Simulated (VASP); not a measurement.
# FeBi (Fm-3m) in VASP: further runs, part 2 of 2

VASP 6.6.1. Earlier steps stand in the parts before.

## 3. Single point, PBE, collinear spin, ferromagnetic start (22.70 Å³/atom)

This run uses another cell than the first one, of 22.70 Å³/atom.

Contents of INCAR:

```
PREC = Accurate
ENCUT = 690
EDIFF = 1E-6
ISMEAR = 0
SIGMA = 0.05
LREAL = False
LASPH = True
NELM = 200
ALGO = Normal
ISIF = 2
LWAVE = False
LCHARG = False
ISPIN = 2
MAGMOM = 2.96 0
LORBIT = 11
LMAXMIX = 4
GGA = PE
NBANDS = 26
GGA_COMPAT = False
```

Contents of KPOINTS:

```
regular mesh
0
Gamma
  10 10 10
```

Contents of POSCAR:

```
FeBi
1.0
    0.0000000000      2.8315892879      2.8315892879
    2.8315892879      0.0000000000      2.8315892879
    2.8315892879      2.8315892879      0.0000000000
Fe Bi
1 1
Direct
    0.5000000000      0.5000000000      0.5000000000
    0.0000000000      0.0000000000      0.0000000000
```

Potentials or basis: VASP PAW PBE potentials, release 64 (Fe_sv, Bi_d).

Run with:

```sh
cat potpaw_PBE.64/Fe_sv/POTCAR potpaw_PBE.64/Bi_d/POTCAR > POTCAR
mpirun -np 1 vasp_std > vasp.out
```

OUTCAR:

```text
PREC = Accurate
   ENCUT = 690
   EDIFF = 1E-6
   ISMEAR = 0
   LREAL = False
   LASPH = True
   NELM = 200
   ISIF = 2
   ISPIN = 2
   LORBIT = 11
   GGA = PE

 ion  position               nearest neighbor table
   1  0.500  0.500  0.500-   2 2.83   2 2.83   2 2.83   2 2.83   2 2.83   2 2.83
   2  0.000  0.000  0.000-   1 2.83   1 2.83   1 2.83   1 2.83   1 2.83   1 2.83

  LATTYP: Found a face centered cubic cell.
 ALAT       =     5.6631785758

  Lattice vectors:

 A1 = (   0.0000000000,   2.8315892879,   2.8315892879)
 A2 = (   2.8315892879,   0.0000000000,   2.8315892879)
 A3 = (   2.8315892879,   2.8315892879,   0.0000000000)

Analysis of symmetry for initial positions (statically):
=====================================================================
 Subroutine PRICEL returns:
 Original cell was already a primitive cell.

 Routine SETGRP: Setting up the symmetry group for a
 face centered cubic supercell.

 Subroutine GETGRP returns: Found 48 space group operations
 (whereof 48 operations were pure point group operations)
 out of a pool of 48 trial point group operations.

The static configuration has the point symmetry O_h .

Analysis of symmetry for dynamics (positions and initial velocities):
=====================================================================
 Subroutine PRICEL returns:
 Original cell was already a primitive cell.

 Routine SETGRP: Setting up the symmetry group for a
 face centered cubic supercell.

 Subroutine GETGRP returns: Found 48 space group operations
 (whereof 48 operations were pure point group operations)
 out of a pool of 48 trial point group operations.

The dynamic configuration has the point symmetry O_h .

Analysis of structural, dynamic, and magnetic symmetry:
=====================================================================
 Subroutine PRICEL returns:
 Original cell was already a primitive cell.

 Routine SETGRP: Setting up the symmetry group for a
 face centered cubic supercell.

 Subroutine GETGRP returns: Found 48 space group operations
[... 147 lines left out ...]
  ---------------------------------------------------
  free energy    TOTEN  =       -10.82553732 eV

  energy without entropy =      -10.81755353  energy(sigma->0) =      -10.82154543

 E-fermi :   8.3610     XC(G=0): -10.8875

 val. band max:        8.3593114107   @ k =   0.4000   0.2000   0.1000
 cond. band min:       8.3651587376   @ k =  -0.3000   0.3000   0.0000
 fundamental gap:      0.0058473269
 Fermi energy:         8.3610314604

 spin component 1

 k-point     1 :       0.0000    0.0000    0.0000
  band No.  band energies     occupation
      1     -80.3138      1.00000
      2     -46.3858      1.00000
      3     -46.3858      1.00000
      4     -46.3858      1.00000
      5     -14.3066      1.00000
      6     -14.3066      1.00000
[... 685 lines left out ...]
     25      22.1729      0.00000
     26      23.0148      0.00000

 [... further k-points ...]

 spin component 2

 k-point     1 :       0.0000    0.0000    0.0000
  band No.  band energies     occupation
      1     -77.3140      1.00000
      2     -43.4504      1.00000
      3     -43.4504      1.00000
      4     -43.4504      1.00000
      5     -14.3142      1.00000
      6     -14.3142      1.00000
[... 685 lines left out ...]
     25      22.2783      0.00000
     26      23.2526      0.00000

 [... further k-points ...]

------------------------ aborting loop because EDIFF is reached ----------------------------------------

  FORCE on cell =-STRESS in cart. coord.  units (eV):
  Direction    XX          YY          ZZ          XY          YZ          ZX
  --------------------------------------------------------------------------------------
  -------------------------------------------------------------------------------------
  Total       -0.7690232     -0.7690232     -0.7690232      0.0000000     -0.0000000      0.0000000
  in kB      -27.1349626    -27.1349626    -27.1349626      0.0000000     -0.0000000      0.0000000
  external PRESSURE =     -27.1349626 kB  Pullay stress =       0.0000000 kB

 VOLUME and BASIS-vectors are now :
 -----------------------------------------------------------------------------
  energy-cutoff  :      690.00
  volume of cell :       45.41
      direct lattice vectors                 reciprocal lattice vectors
     0.000000000  2.831589288  2.831589288    -0.176579281  0.176579281  0.176579281
     2.831589288  0.000000000  2.831589288     0.176579281 -0.176579281  0.176579281
     2.831589288  2.831589288  0.000000000     0.176579281  0.176579281 -0.176579281

 POSITION                                       TOTAL-FORCE (eV/Angst)
 -----------------------------------------------------------------------------------
      2.83159      2.83159      2.83159        -0.000000      0.000000      0.000000
      0.00000      0.00000      0.00000         0.000000     -0.000000     -0.000000
 -----------------------------------------------------------------------------------
    total drift:                                0.000000      0.000000      0.000000

  FREE ENERGIE OF THE ION-ELECTRON SYSTEM (eV)
  ---------------------------------------------------
  free  energy   TOTEN  =       -10.8255373214 eV

  energy  without entropy=      -10.8175535335  energy(sigma->0) =      -10.82154543

 total charge

# of ion       s       p       d       tot
------------------------------------------
    1        2.142   5.982   5.612  13.736
    2        1.471   1.485   9.928  12.884
--------------------------------------------------
tot          3.613   7.466  15.540  26.620

 magnetization (x)

# of ion       s       p       d       tot
------------------------------------------
    1        0.033   0.010   2.547   2.591
    2        0.021  -0.099   0.004  -0.074
--------------------------------------------------
tot          0.054  -0.089   2.551   2.516
```

OSZICAR:

```text
N       E                     dE             d eps       ncg     rms          rms(c)
DAV:   1     0.521450676048E+03    0.52145E+03   -0.19683E+04  4904   0.191E+03
DAV:   2     0.358089771077E+02   -0.48564E+03   -0.46440E+03  4890   0.592E+02
DAV:   3    -0.101860790298E+02   -0.45995E+02   -0.45189E+02  5788   0.198E+02
DAV:   4    -0.118473904218E+02   -0.16613E+01   -0.16583E+01  6008   0.455E+01
DAV:   5    -0.119314897761E+02   -0.84099E-01   -0.84087E-01  6862   0.960E+00    0.115E+01
DAV:   6    -0.151121033249E+02   -0.31806E+01   -0.22993E+01  5838   0.566E+01    0.373E+01
DAV:   7    -0.107790069235E+02    0.43331E+01   -0.10877E+01  5900   0.425E+01    0.261E+00
DAV:   8    -0.108268421362E+02   -0.47835E-01   -0.32323E-01  5500   0.438E+00    0.136E+00
DAV:   9    -0.108250536145E+02    0.17885E-02   -0.14995E-02  6934   0.132E+00    0.401E-01
DAV:  10    -0.108254749168E+02   -0.42130E-03   -0.22542E-03  6486   0.479E-01    0.278E-01
DAV:  11    -0.108254797652E+02   -0.48484E-05   -0.12342E-03  5986   0.567E-01    0.106E-01
DAV:  12    -0.108255374779E+02   -0.57713E-04   -0.12311E-04  5522   0.100E-01    0.910E-02
DAV:  13    -0.108255355311E+02    0.19468E-05   -0.34856E-05  6240   0.819E-02    0.320E-02
DAV:  14    -0.108255372694E+02   -0.17383E-05   -0.12268E-05  6276   0.416E-02    0.763E-03
DAV:  15    -0.108255373214E+02   -0.52017E-07   -0.78042E-07  3158   0.643E-03
   1 F= -.10825537E+02 E0= -.10821545E+02  d E =-.798379E-02  mag=     2.7470
```

stdout:

```text
POSCAR found type information on POSCAR FeBi
 POSCAR found :  2 types and       2 ions
 scaLAPACK will be used
 LDA part: xc-table for (Slater+PW92), standard interpolation
 POSCAR, INCAR and KPOINTS ok, starting setup
 FFT: planning ... GRIDC
 FFT: planning ... GRID_SOFT
 FFT: planning ... GRID
 WAVECAR not read
 entering main loop
```

Run time: 2.4 min. Hardware: 1 thread of Intel Xeon Platinum 8488C (Sapphire Rapids), shared host; peak memory 0.32 GiB.

Results:

| Quantity | Value |
| --- | --- |
| Free energy | -10.8255 eV |
| Pressure | -2.7 GPa |
| Net moment | 2.75 μB per cell |
| Site moments | Fe +2.59; Bi -0.07 μB |
| Valence electrons inside the program's atomic spheres | Fe 13.74; Bi 12.88 |

Levels at points of the mesh, in eV from the Fermi level:
Spin up:
| k point | band 14 | band 15 | band 16 | band 17 | band 18 | band 19 | band 20 | band 21 |
| --- | --- | --- | --- | --- | --- | --- | --- | --- |
| (0.00, 0.00, 0.00) | -2.62 | -2.62 | 1.63 | 1.63 | 1.63 | 3.31 | 7.85 | 8.76 |
| (0.50, 0.00, 0.00) | -2.54 | -2.54 | -2.27 | 2.80 | 2.80 | 3.79 | 5.24 | 5.24 |
| (0.50, 0.50, 0.00) | -2.44 | -2.44 | -1.90 | -1.30 | -1.30 | 0.62 | 5.11 | 12.28 |
Spin down:
| k point | band 11 | band 12 | band 13 | band 14 | band 15 | band 16 | band 17 | band 18 |
| --- | --- | --- | --- | --- | --- | --- | --- | --- |
| (0.00, 0.00, 0.00) | -0.34 | -0.34 | -0.34 | -0.29 | -0.29 | 1.64 | 1.64 | 1.64 |
| (0.50, 0.00, 0.00) | -5.53 | -1.88 | -1.88 | 0.05 | 0.05 | 0.21 | 3.70 | 3.70 |
| (0.50, 0.50, 0.00) | -4.45 | -1.26 | -1.26 | -0.97 | -0.09 | 0.26 | 0.26 | 0.39 |

Caveat: spin-orbit coupling is left out, which moves the levels of the heavy elements.

## 4. Single point, PBE, collinear spin, ferromagnetic start (20.63 Å³/atom)

This run uses another cell than the first one, of 20.63 Å³/atom.

Contents of INCAR:

```
SYSTEM = FeBi
  PREC = Accurate
  ENCUT = 690
  EDIFF = 1E-6
  ISMEAR = 0
  SIGMA = 0.05
  LREAL = .FALSE.
  LASPH = .TRUE.
  NELM = 200
  ALGO = Normal
  ISIF = 2
  LWAVE = .FALSE.
  LCHARG = .TRUE.
  ISPIN = 2
  MAGMOM = 2.86 0
  LORBIT = 11
  LMAXMIX = 4
  GGA = PE
  LELF = .TRUE.
  LVHAR = .TRUE.
  NBANDS = 26
  GGA_COMPAT = .FALSE.
```

Contents of KPOINTS:

```
regular mesh
0
G
  10 10 10
  0 0 0
```

Contents of POSCAR:

```
FeBi
1.0
    0.0000000000      2.7426038654      2.7426038654
    2.7426038654      0.0000000000      2.7426038654
    2.7426038654      2.7426038654      0.0000000000
Fe Bi
1 1
Direct
    0.5000000000      0.5000000000      0.5000000000
    0.0000000000      0.0000000000      0.0000000000
```

Run with:

```sh
cat potpaw_PBE.64/Fe_sv/POTCAR potpaw_PBE.64/Bi_d/POTCAR > POTCAR
mpirun -np 1 vasp_std > vasp.out
```

It took 99 s on 1 thread of AMD EPYC 9R45 (Zen 5), shared host; peak memory 0.28 GiB.

Results (log left out):

```yaml
Free_energy: -10.8147 eV
Pressure: 3.8 GPa
Net_moment: 2.56 μB per cell
Site_moments: Fe +2.41; Bi -0.07 μB
Valence_electrons_inside_the_program's_atomic_spheres: Fe 13.79; Bi 12.96
```

Levels at points of the mesh, in eV from the Fermi level:
Spin up:
```csv
k point,band 14,band 15,band 16,band 17,band 18,band 19,band 20,band 21
"(0.00, 0.00, 0.00)",-2.46,-2.46,1.96,1.96,1.96,4.48,7.83,9.32
"(0.50, 0.00, 0.00)",-2.36,-2.36,-2.06,3.36,3.36,4.22,5.65,5.65
"(0.50, 0.50, 0.00)",-2.22,-2.22,-1.58,-1.36,-1.36,1.13,5.42,13.30
```
Spin down:
```tsv
k point	band 11	band 12	band 13	band 14	band 15	band 16	band 17	band 18
(0.00, 0.00, 0.00)	-0.43	-0.43	-0.43	-0.28	-0.28	2.00	2.00	2.00
(0.50, 0.00, 0.00)	-5.97	-2.05	-2.05	0.02	0.02	0.21	4.25	4.25
(0.50, 0.50, 0.00)	-4.85	-1.30	-1.30	-1.16	-0.05	0.26	0.26	0.53
```

Caveat: the cell stands under pressure; spin-orbit coupling is left out, which moves the levels of the heavy elements.

## 5. Summary

| cell | gap on the mesh (eV) | pressure (GPa) | moment (μB) |
| --- | --- | --- | --- |
| a = 4.043 Å, angles 60.0°, 2 atoms | none | -3.8 | 2.89 |
| a = 4.004 Å, angles 60.0°, 2 atoms | none | -2.7 | 2.75 |
| a = 3.879 Å, angles 60.0°, 2 atoms | none | 3.8 | 2.56 |

Alike in all rows: task single point; level PBE; potentials or basis VASP PAW PBE potentials, release 64 (Fe_sv, Bi_d); spin collinear, ferromagnetic start; k mesh 10 × 10 × 10; cutoff (eV) 690; smearing gaussian 0.05 eV.

Caveats: spin-orbit coupling is left out, which moves the levels of the heavy elements; the cell stands under tension (at least some runs); the cell stands under pressure (at least some runs).

Total energies depend on the potentials used, so only differences within one code and one set of settings carry meaning.
